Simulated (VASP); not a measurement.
**Al3C: single point with PBE**

The system is Al3C, a slab with vacuum.

```xyz
4
Lattice="2.8568 0.0000 0.0000 -1.4284 2.4740 0.0000 0.0000 0.0000 20.1014" Properties=species:S:1:pos:R:3 pbc="T T T"
Al    1.4284    0.8247    4.0000
Al    0.0000    1.6494    6.3007
Al    0.0000    0.0000    8.6014
C     0.0000    1.6494    9.6703
```

| Item | Value |
| --- | --- |
| Program | VASP 6.6.1 |
| Task | single point |
| Functional | PBE |
| Potentials or basis | VASP PAW PBE potentials, release 64 (Al, C) |
| Cutoff | 520 eV |
| k mesh | 9 × 9 × 1 |
| Occupations | gaussian, width 0.1 eV |
| Spin | no spin polarisation |

```
Largest force          : 0.338 eV/Å
Band gap on the k mesh : zero (an odd number of electrons rules out a gap without spin polarisation)
```

Forces in eV/Å, atoms in the order of the input:
```
Al   0.000  0.000 -0.338
Al   0.000  0.000  0.019
Al   0.000  0.000  0.303
C    0.000  0.000  0.017
```

Levels at points of the mesh, in eV from the Fermi level:
```csv
k point,band 3,band 4,band 5,band 6,band 7,band 8,band 9,band 10
"(0.00, 0.00, 0.00)",-7.83,-4.66,-1.82,1.42,1.80,1.80,3.93,5.55
```

Run time: 54 s on 1 thread of Intel(R) Xeon(R) Processor (Emerald Rapids), with other jobs on the host, peak memory 0.27 GiB.
